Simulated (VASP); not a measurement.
The system is S.

```
CELL_PARAMETERS angstrom
0.00000 1.99435 1.99435
1.99435 0.00000 1.99435
1.99435 1.99435 0.00000
ATOMIC_POSITIONS crystal
S 0.00000 0.00000 0.00000
```

This isn't the form of S at room conditions, which is orthorhombic, of S8 rings.

* Program: VASP 6.6.1
* Task: relaxation of cell and atoms
* Functional: PBEsol
* Dispersion: D3(BJ)
* Potentials or basis: VASP PAW PBE potentials, release 64 (S)
* Cutoff: 500 eV
* k mesh: 10 × 10 × 10
* Occupations: fermi-dirac, width 0.1 eV
* Spin: no spin polarisation

At the start: pressure -8.6 GPa; volume 15.86 Å³/atom.

Where does the relaxation end?

Over 3 steps the energy falls by 45.4 meV/atom and the volume is 14.33 Å³/atom (-9.7 %); space group Fm-3m (No. 225, to 0.1 Å) before and after.

Step by step:
```tsv
step	energy change (eV)	largest force (eV/Å)	pressure (GPa)	volume (Å³)
1	0.0000	0.0000	-8.65	15.86
2	-0.0423	0.0000	2.85	13.98
3	-0.0454	0.0000	0.03	14.33
```

Final structure:
```
S
1.0
     0.00000    1.92789    1.92789
     1.92789    0.00000    1.92789
     1.92789    1.92789    0.00000
S
1
Direct
  0.00000 0.00000 0.00000
```

Caveat: the PAW data sets were made with another functional, which shifts forces and pressure a little.

Time and hardware: the PBEsol+D3(BJ) cell relaxation behind this took 14 s of wall time on one MPI rank of Intel Xeon 8481C. Command: `mpirun -np 1 vasp_std > vasp.out`. The host was shared, so the time is rough.
